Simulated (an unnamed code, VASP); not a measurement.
**NaSe3 in VASP and in the unnamed code**

```
Na Se
1.0
    -2.04754    2.04754    5.16852
     2.04754   -2.04754    5.16852
     2.04754    2.04754   -5.16852
Na Se
1 3
Cartesian
  0.0000 0.0000 0.0000
  0.0000 0.0000 5.1685
  2.0475 0.0000 2.5843
  0.0000 2.0475 2.5843
```

Alike in both runs: functional PBE; k mesh 6 × 6 × 6; occupations gaussian, width 0.1 eV; no spin polarisation.

The unnamed code relaxed the structure, and its values are those at the end. VASP's run is a single point on that final structure, the one shown.

```csv
,VASP,unnamed code
version,VASP 6.6.1,unnamed code
potentials or method,"VASP PAW PBE potentials, release 64 (Na_pv, Se)","scalar-relativistic, plane waves, PAW"
plane-wave cutoff (eV),520,420
valence electrons in the cell,25,57
```

```tsv
	VASP	unnamed code	unnamed code less VASP
gap on the k mesh at the Fermi level (eV)	none	none	-
pressure (GPa)	-0.1	-0.1	-0.03
```

A gap of «none» marks a metal or a gap that the smearing closes. The functional is the same, so the differences come from potentials, cutoffs and numerics. VASP's potentials hold 25 valence electrons a cell and the unnamed code's 57, so a difference there can come from the potentials and not from the codes.

The k mesh is coarse, so the values compare programs but aren't converged.

How long it took:

|  | VASP | unnamed code |
| --- | --- | --- |
| wall time | not given | 63 s |
| run on | 1 core | 1 thread |
| processor | Intel Xeon Platinum 8488C (Sapphire Rapids) | Arm Neoverse N1 |
| launch command | `mpirun -np 1 vasp_std > vasp.out` | `dft run input.yaml --threads 1 --pin off --max-ram 2560MiB --backend cpu --events-out ev --progress --plain --runs-dir out` |

Each time is that of a single run on a shared host, so it is rough. The unnamed code's time covers its whole relaxation, of 5 steps. The unnamed code was a development build. These times show the scale of the cost.
